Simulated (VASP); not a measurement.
Crystal: HgTe.

```
CELL_PARAMETERS angstrom
0.00000 3.32641 3.32641
3.32641 0.00000 3.32641
3.32641 3.32641 0.00000
ATOMIC_POSITIONS crystal
Hg 0.00000 0.00000 0.00000
Te 0.25000 0.25000 0.25000
```

- Program: VASP 6.6.1
- Task: relaxation of cell and atoms
- Functional: PBEsol
- Potentials or basis: VASP PAW PBE potentials, release 64 (Hg, Te)
- Cutoff: 500 eV
- k mesh: 12 × 12 × 12
- Occupations: gaussian, width 0.1 eV
- Spin: no spin polarisation

At the start: pressure -2.2 GPa; volume 36.81 Å³/atom.

Task: How do energy, volume and symmetry change on relaxing?

Result: Over 3 steps the energy falls by 16.8 meV/atom and the volume is 34.56 Å³/atom (-6.1 %); space group F-43m (No. 216, to 0.1 Å) before and after.

Step by step:
```tsv
step	energy change (eV)	largest force (eV/Å)	pressure (GPa)	volume (Å³)
1	0.0000	0.0000	-2.25	73.61
2	-0.0321	0.0000	0.56	68.25
3	-0.0336	0.0000	0.00	69.12
```

Final structure:
```cif
data_structure
_symmetry_space_group_name_H-M 'P 1'
_symmetry_Int_Tables_number 1
_cell_length_a 4.6066
_cell_length_b 4.6066
_cell_length_c 4.6066
_cell_angle_alpha 60.000
_cell_angle_beta 60.000
_cell_angle_gamma 60.000
_cell_volume 69.12
loop_
_atom_site_label
_atom_site_type_symbol
_atom_site_fract_x
_atom_site_fract_y
_atom_site_fract_z
_atom_site_occupancy
Hg1 Hg 0.00000 0.00000 0.00000 1
Te1 Te 0.25000 0.25000 0.25000 1
```

Caveat: the PAW data sets were made with another functional, which shifts forces and pressure a little.

Timing: the PBEsol cell relaxation behind this (2 atoms in its input) took 2.4 min on one MPI rank of Intel Xeon (Emerald Rapids). Launch command: `mpirun -np 1 vasp_std > vasp.out`. The host was shared with other jobs, which can slow a run.
